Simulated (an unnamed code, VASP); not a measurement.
## One calculation of ZnSe, two programs

Contents of INCAR:

```
  PREC = Accurate
  ENCUT = 520
  EDIFF = 1E-6
  ISMEAR = 0
  SIGMA = 0.05
  LREAL = False
  LASPH = True
  NELM = 60
  ALGO = Normal
  ISIF = 2
  LWAVE = False
  LCHARG = True
  LELF = True
  LVHAR = True
  NBANDS = 26
```

Contents of KPOINTS:

```
Automatic mesh
0
Gamma
  8 8 6
```

Contents of POSCAR:

```
ZnSe
1.0
    3.8630000000      0.0000000000      0.0000000000
    0.0000000000      3.8630000000      0.0000000000
    0.0000000000      0.0000000000      4.6254000000
Zn Se
2 2
Direct
    0.0000000000      0.0000000000      0.0000000000
    0.5000000000      0.5000000000      0.0000000000
    0.0000000000      0.5000000000      0.2797006019
    0.5000000000      0.0000000000      0.7202993981
```

Input for the unnamed code:

```yaml
crystal:
  lattice:
    - [3.863, 0.0, 0.0]
    - [0.0, 3.863, 0.0]
    - [0.0, 0.0, 4.6254]
  atoms:
    - { symbol: Zn, position: [0.0, 0.0, 0.0] }
    - { symbol: Zn, position: [0.5, 0.5, 0.0] }
    - { symbol: Se, position: [0.0, 0.5, 0.2797006019] }
    - { symbol: Se, position: [0.5, 0.0, 0.7202993981] }
basis:
  ecutwfc: 520.0
kpoints:
  mp_grid: { grid: [8, 8, 6] }
hamiltonian:
  xc: lda
  pseudopotentials: { kind: paw, paw: { folder: soft_1 } }
scf:
  occupations: { method: gaussian, width: 0.05 }
output:
  forces: true
  stress: true
  eigenvalues: true
```

Alike in both runs: task single point; functional LDA; k mesh 8 × 8 × 6; occupations gaussian, width 0.05 eV; no spin polarisation.

|  | VASP | unnamed code |
| --- | --- | --- |
| version | VASP 6.6.1 | unnamed code |
| potentials or method | VASP PAW LDA potentials, release 64 (Zn, Se), cutoff 520 eV | scalar-relativistic, plane waves, PAW |
| valence electrons in the cell | 36 | 56 |

VASP gave:

```
gap on the k mesh at the Fermi level (eV)                     : 0.99
least direct gap on the mesh (eV)                             : 0.99
pressure (GPa)                                                : 21.0
traceless stress, the component that is largest in VASP (GPa) : -0.28
rms of the force components (eV/Å)                            : 1.128
```

Question: Estimate the unnamed code's values.

Answer: gap on the k mesh at the Fermi level (eV): 1.00; least direct gap on the mesh (eV): 1.00; pressure (GPa): 20.1; traceless stress, the component that is largest in VASP (GPa): -0.15; rms of the force components (eV/Å): 1.083.

LDA's correlation is that of Perdew and Zunger in VASP and of Perdew and Wang (1992) in the unnamed code. Atom by atom the forces differ by 0.045 eV/Å (rms over components). VASP's potentials hold 36 valence electrons a cell and the unnamed code's 56, so a difference there can come from the potentials and not from the codes.

Time and hardware:

- unnamed code: 27 s of wall time on 1 thread of an Arm Neoverse N1, started by `dft run input.yaml --threads 1 --pin off --max-ram 2048MiB --backend cpu --events-out ev --progress --plain --runs-dir out`.

Each run was timed once on a shared host, so it is rough. A time includes anything else that the run computed. The unnamed code was a development build. These times show the scale of the cost.
